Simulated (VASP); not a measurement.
# Cr (I4/mmm) in VASP: single point with PBE

Aim: the single point of Cr with PBE.

Everything below comes from runs of VASP 6.6.1. Logs are shortened: lines on timing, memory, paths and dates and some standing lists are left out, and cuts for length are marked.

### Step 1. The cell of the first run

Symmetry: I4/mmm, No. 139, tetragonal system. The conventional cell has a = 2.735 Å, b = 2.735 Å, c = 2.989 Å, α = 90.00°, β = 90.00°, γ = 90.00°. Cr (site symmetry 4/mmm) has 14 Cr at 2.44 to 2.99 Å within 3.2 Å.

### Step 2. Single point, PBE

Input file INCAR:

```
PREC     = Accurate       # precision mode
ENCUT    = 520            # plane-wave cutoff, eV
EDIFF    = 1E-6           # SCF threshold, eV
ISMEAR   = 0              # smearing method
SIGMA    = 0.1            # smearing width, eV
LREAL    = False          # projectors in reciprocal space
LASPH    = True           # aspherical terms in the spheres
NELM     = 80             # most SCF steps
ALGO     = Fast           # electronic algorithm
ISIF     = 2              # what is computed and relaxed
LWAVE    = False          # write WAVECAR
LCHARG   = False          # write CHGCAR
GGA      = PE             # functional
ISYM     = 0            
NBANDS   = 19             # bands
```

Input file KPOINTS:

```
Automatic mesh
0
Gamma
  9 9 23
```

Input file POSCAR:

```
Cr
1.0
    3.8679403904      0.0000000000      0.0000000000
    0.0000000000      3.8679403904      0.0000000000
    0.0000000000      1.9339701952      1.4946627607
Cr
2
Direct
    0.5000000000      0.5000000000      0.0000000000
    0.0000000000      0.0000000000      0.0000000000
```

Potentials or basis: VASP PAW PBE potentials, release 64 (Cr_pv).

Command:

```bash
$ cat potpaw_PBE.64/Cr_pv/POTCAR > POTCAR
$ mpirun -np 1 vasp_std > vasp.out
```

OUTCAR:

```text
PREC = Accurate
   ENCUT = 520
   EDIFF = 1E-6
   ISMEAR = 0
   LREAL = False
   LASPH = True
   NELM = 80
   ISIF = 2
   GGA = PE
   ISYM = 0

 ion  position               nearest neighbor table
   1  0.500  0.500  0.000-   2 2.44   2 2.44   2 2.44   2 2.44   2 2.74   2 2.74   2 2.74   2 2.74

   2  0.000  0.000  0.000-   1 2.44   1 2.44   1 2.44   1 2.44   1 2.74   1 2.74   1 2.74   1 2.74

IMPORTANT INFORMATION: All symmetrisations will be switched off!
NOSYMM: (Re-)initialisation of all symmetry stuff for point group C_1.

----------------------------------------------------------------------------------------

                                     Primitive cell

  volume of cell :      22.3616

  direct lattice vectors                    reciprocal lattice vectors
     3.867940390  0.000000000  0.000000000     0.258535525  0.000000000  0.000000000
     0.000000000  3.867940390  0.000000000     0.000000000  0.258535525 -0.334523622
     0.000000000  1.933970195  1.494662761     0.000000000  0.000000000  0.669047243

  length of vectors
     3.867940390  3.867940390  2.444229425     0.258535525  0.422784426  0.669047243

  position of ions in fractional coordinates (direct lattice)
     0.500000000  0.500000000  0.000000000
     0.000000000  0.000000000  0.000000000

  ion indices of the primitive-cell ions
   primitive index   ion index
                 1           1
                 2           2

----------------------------------------------------------------------------------------

 KPOINTS: Automatic mesh

Automatic generation of k-mesh.
 Grid dimensions read from file:
 generate k-points for:    9    9   23

 Generating k-lattice:

  Cartesian coordinates                     Fractional coordinates (reciprocal lattice)
     0.028726169  0.000000000  0.000000000     0.111111111  0.000000000  0.000000000
     0.000000000  0.028726169 -0.037169291     0.000000000  0.111111111  0.000000000
     0.000000000  0.000000000  0.029089011     0.000000000  0.000000000  0.043478261

  Length of vectors
     0.028726169  0.046976047  0.029089011

  Shift w.r.t. Gamma in fractional coordinates (k-lattice)
     0.000000000  0.000000000  0.000000000

 -----------------------------------------------------------------------------
|                                                                             |
|           W    W    AA    RRRRR   N    N  II  N    N   GGGG   !!!           |
|           W    W   A  A   R    R  NN   N  II  NN   N  G    G  !!!           |
|           W    W  A    A  R    R  N N  N  II  N N  N  G       !!!           |
|           W WW W  AAAAAA  RRRRR   N  N N  II  N  N N  G  GGG   !            |
|           WW  WW  A    A  R   R   N   NN  II  N   NN  G    G                |
|           W    W  A    A  R    R  N    N  II  N    N   GGGG   !!!           |
|                                                                             |
|     Your reciprocal lattice and k-lattice belong to different lattice       |
|     classes:                                                                |
|                                                                             |
|        The reciprocal lattice is base centered orthorhombic,                |
|        whereas your k-lattice is simple monoclinic.                         |
|                                                                             |
|     Results are often still useful ...                                      |
|                                                                             |
 -----------------------------------------------------------------------------

 WARNING: IBZKPT: internal override: KBLOWUP is changed to .FALSE.
      ... skipping the blow-up phase ...

 Subroutine IBZKPT returns following result:
 ===========================================

 Found    932 irreducible k-points:

 Following reciprocal coordinates:
            Coordinates               Weight
  0.000000  0.000000  0.000000      1.000000
  0.111111  0.000000  0.000000      2.000000
  0.222222  0.000000  0.000000      2.000000
  0.333333  0.000000  0.000000      2.000000
  0.444444  0.000000  0.000000      2.000000
  0.000000  0.111111  0.000000      2.000000
[... 16 lines left out ...]
 -0.111111  0.222222  0.000000      2.000000
  0.000000  0.333333 -0.000000      2.000000
 [... further k-points ...]
   k-points           NKPTS =    932   k-points in BZ     NKDIM =    932   number of bands    NBANDS=     19
   number of dos      NEDOS =    301   number of ions     NIONS =      2
   total plane-waves  NPLWV =  16200
   dimension x,y,z NGX =    30 NGY =   30 NGZ =   18
   dimension x,y,z NGXF=    60 NGYF=   60 NGZF=   36
   ions per type =               2
   NGX,Y,Z   is equivalent  to a cutoff of  12.89, 12.89, 12.24 a.u.
   NGXF,Y,Z  is equivalent  to a cutoff of  25.79, 25.79, 24.49 a.u.
 SYSTEM =  unknown system
   PREC   = accura    normal or accurate (medium, high low for compatibility)
   ISTART =      0    job   : 0-new  1-cont  2-samecut
   ICHARG =      2    charge: 1-file 2-atom 10-const
   ISPIN  =      1    spin polarized calculation?
   LNONCOLLINEAR =      F non collinear calculations
   LSORBIT =      F    spin-orbit coupling
   LASPH  =      T    aspherical Exc in radial PAW
   ENCUT  =  520.0 eV  38.22 Ry    6.18 a.u.   7.19  7.19  4.54*2*pi/ulx,y,z
   NELM   =     80;   NELMIN=  2; NELMDL= -5     # of ELM steps
   EDIFF  = 0.1E-05   stopping-criterion for ELM
   LREAL  =      F    real-space projection
   EDIFFG = 0.1E-04   stopping-criterion for IOM
   NSW    =      0    number of steps for IOM
   IBRION =     -1    ionic relax: 0-MD 1-quasi-New 2-CG
   NFREE  =      0    steps in history (QN), initial steepest desc. (CG)
   ISIF   =      2    stress and relaxation
   ISYM   =      0    0-nonsym 1-usesym 2-fastsym
   POTIM  = 0.5000    time-step for ionic-motion
   TEBEG  =    0.0;   TEEND  =   0.0 temperature during run
   PSTRESS=    0.0 pullay stress
   NELECT =      24.0000    total number of electrons
   NUPDOWN=      -1.0000    fix difference up-down
   EMIN   =  10.00;   EMAX   =-10.00  energy-range for DOS
   EFERMI =   0.00;   METHOD = LEGACY
   ISMEAR =     0;   SIGMA  =   0.10  broadening in eV -4-tet -1-fermi 0-gaus
   EFERMI_NEDOS =   21; number of points for ismear=-14 and -15
   IALGO  =     68    algorithm
   IMIX   =      4    mixing-type and parameters
     AMIX     =   0.40;   BMIX     =  1.00
     AMIX_MAG =   1.60;   BMIX_MAG =  1.00
  volume/ion in A,a.u.               =      11.18        75.45
  Fermi-wavevector in a.u.,A,eV,Ry     =   1.676143  3.167450 38.224947  2.809454
  Thomas-Fermi vector in A             =   2.760638
   LORBIT       =      0    0 simple, 1 ext, 2 COOP (PROOUT), +10 PAW based schemes
   GGA     = PE    functional components
   LHFCALC =     F    Hartree Fock is set to
   AEXX    =    0.0000 exact exchange contribution
   IVDW    =     0    specifies the selected vdW correction
   LEPSILON=     F    determine dielectric tensor
   LRPA    =     F    only Hartree local field effects (RPA)
 non-spin polarized calculation
 RMM-DIIS sequential band-by-band and
 Gauss-broadening in eV      SIGMA  =   0.10
  energy-cutoff  :      520.00
  volume of cell :       22.36
 maximum number of plane-waves:       617
 NGX is ok and might be reduce to    30
   NGX = 15   NGY = 15   NGZ =  9

 number of electron      24.0000003 magnetization

 Free energy of the ion-electron system (eV)
  ---------------------------------------------------
  ext. energy  EPLUGINS =         0.00000000
  ---------------------------------------------------
  free energy    TOTEN  =       -18.88780609 eV

  energy without entropy =      -18.88021877  energy(sigma->0) =      -18.88401243

 E-fermi :  11.4685     XC(G=0): -13.8625

 val. band max:       11.4680281402   @ k =  -0.1111  -0.1111   0.0870
 cond. band min:      11.4697187128   @ k =   0.3333   0.4444   0.3043
 fundamental gap:      0.0016905727
 Fermi energy:        11.4684843806

 k-point     1 :       0.0000    0.0000    0.0000
  band No.  band energies     occupation
      1     -32.2126      2.00000
      2     -31.5975      2.00000
      3     -31.2782      2.00000
      4     -31.2390      2.00000
      5     -31.2166      2.00000
      6     -31.2143      2.00000
[... 11 lines left out ...]
     18      14.4789      0.00000
     19      18.5831      0.00000

 k-point     2 :       0.1111    0.0000    0.0000
  band No.  band energies     occupation
      1     -32.1842      2.00000
      2     -31.5870      2.00000
      3     -31.2763      2.00000
      4     -31.2501      2.00000
      5     -31.2484      2.00000
      6     -31.2162      2.00000
[... 11 lines left out ...]
     18      14.3119      0.00000
     19      18.5836      0.00000

 k-point     3 :       0.2222    0.0000    0.0000
  band No.  band energies     occupation
      1     -32.1017      2.00000
      2     -31.5564      2.00000
      3     -31.3392      2.00000
      4     -31.2818      2.00000
      5     -31.2707      2.00000
      6     -31.2217      2.00000
[... 11 lines left out ...]
     18      13.8541      0.00000
     19      18.5848      0.00000

 k-point     4 :       0.3333    0.0000    0.0000
  band No.  band energies     occupation
      1     -31.9740      2.00000
      2     -31.5094      2.00000
      3     -31.4765      2.00000
      4     -31.3302      2.00000
      5     -31.2622      2.00000
      6     -31.2302      2.00000
[... 11 lines left out ...]
     18      13.2078      0.00000
     19      18.5852      0.00000

 k-point     5 :       0.4444    0.0000    0.0000
  band No.  band energies     occupation
      1     -31.8146      2.00000
      2     -31.6419      2.00000
      3     -31.4513      2.00000
      4     -31.3891      2.00000
      5     -31.2517      2.00000
      6     -31.2406      2.00000
[... 11 lines left out ...]
     18      12.8018      0.00000
     19      18.5854      0.00000

 k-point     6 :       0.0000    0.1111    0.0000
  band No.  band energies     occupation
      1     -32.1739      2.00000
      2     -31.6285      2.00000
      3     -31.3201      2.00000
      4     -31.3166      2.00000
      5     -31.2372      2.00000
      6     -31.2299      2.00000
[... 11 lines left out ...]
     18      15.8444      0.00000
     19      18.5841      0.00000

 k-point     7 :       0.1111    0.1111    0.0000
  band No.  band energies     occupation
      1     -32.1506      2.00000
      2     -31.6151      2.00000
      3     -31.3520      2.00000
      4     -31.3145      2.00000
      5     -31.2493      2.00000
      6     -31.2276      2.00000
[... 11 lines left out ...]
     18      15.4858      0.00000
     19      18.5822      0.00000

 k-point     8 :       0.2222    0.1111    0.0000
  band No.  band energies     occupation
      1     -32.0832      2.00000
      2     -31.5767      2.00000
      3     -31.4383      2.00000
      4     -31.3085      2.00000
      5     -31.2672      2.00000
      6     -31.2429      2.00000
[... 256 lines left out ...]
 k-point    20 :      -0.4444    0.2222    0.0000
  band No.  band energies     occupation
      1     -31.9546      2.00000
      2     -31.8660      2.00000
      3     -31.4684      2.00000
      4     -31.4014      2.00000
      5     -31.3129      2.00000
      6     -31.2804      2.00000
[... 11 lines left out ...]
     18      13.8967      0.00000
     19      18.5849      0.00000

 k-point    21 :      -0.3333    0.2222    0.0000
  band No.  band energies     occupation
      1     -32.0183      2.00000
      2     -31.7628      2.00000
      3     -31.5577      2.00000
      4     -31.3606      2.00000
      5     -31.3357      2.00000
      6     -31.2465      2.00000
[... 11 lines left out ...]
     18      14.9758      0.00000
     19      18.5847      0.00000

 k-point    22 :      -0.2222    0.2222    0.0000
  band No.  band energies     occupation
      1     -32.0534      2.00000
      2     -31.6607      2.00000
      3     -31.6505      2.00000
      4     -31.3504      2.00000
      5     -31.3344      2.00000
      6     -31.2289      2.00000
[... 11 lines left out ...]
     18      16.2077      0.00000
     19      18.5847      0.00000

 k-point    23 :      -0.1111    0.2222    0.0000
  band No.  band energies     occupation
      1     -32.0644      2.00000
      2     -31.7236      2.00000
      3     -31.5818      2.00000
      4     -31.3590      2.00000
      5     -31.3129      2.00000
      6     -31.2338      2.00000
[... 11 lines left out ...]
     18      17.4496      0.00000
     19      18.5835      0.00000

 k-point    24 :       0.0000    0.3333   -0.0000
  band No.  band energies     occupation
      1     -31.9304      2.00000
      2     -31.9063      2.00000
      3     -31.8163      2.00000
      4     -31.4061      2.00000
      5     -31.3577      2.00000
      6     -31.2660      2.00000
[... 11 lines left out ...]
     18      20.0894      0.00000
     19      20.6405      0.00000

 [... further k-points ...]
[... 5 lines left out ...]
  --------------------------------------------------------------------------------------
  -------------------------------------------------------------------------------------
  Total        2.7336813      2.7330650     -1.4488578      0.0000288      0.0098010      0.0000098
  in kB      195.8644917    195.8203304   -103.8086632      0.0020638      0.7022249      0.0007042
  external PRESSURE =      95.9587196 kB  Pullay stress =       0.0000000 kB

 VOLUME and BASIS-vectors are now :
 -----------------------------------------------------------------------------
  energy-cutoff  :      520.00
  volume of cell :       22.36
      direct lattice vectors                 reciprocal lattice vectors
     3.867940390  0.000000000  0.000000000     0.258535525  0.000000000  0.000000000
     0.000000000  3.867940390  0.000000000     0.000000000  0.258535525 -0.334523622
     0.000000000  1.933970195  1.494662761     0.000000000  0.000000000  0.669047243

 POSITION                                       TOTAL-FORCE (eV/Angst)
 -----------------------------------------------------------------------------------
      1.93397      1.93397      0.00000        -0.000021      0.000007     -0.000008
      0.00000      0.00000      0.00000         0.000021     -0.000007      0.000008
 -----------------------------------------------------------------------------------
    total drift:                               -0.000014      0.000001     -0.000009

  FREE ENERGIE OF THE ION-ELECTRON SYSTEM (eV)
  ---------------------------------------------------
  free  energy   TOTEN  =       -18.8878060914 eV

  energy  without entropy=      -18.8802187681  energy(sigma->0) =      -18.88401243
```

Wall time 7.2 min (1 thread of Intel Xeon 6975P-C, shared host); peak memory 0.41 GiB.

Results:

```
Free energy            : -18.8878 eV
Pressure               : 9.6 GPa
Band gap on the k mesh : zero (band 12 reaches 13.17 eV, above the bottom of band 13 at 10.72 eV)
```

Levels at points of the mesh, in eV from the Fermi level:
```tsv
k point	band 9	band 10	band 11	band 12	band 13	band 14	band 15	band 16
(0.00, 0.00, 0.00)	-3.14	-1.15	-1.15	-0.45	0.72	1.48	1.68	1.77
```

Caveat: the run has no spin polarisation.
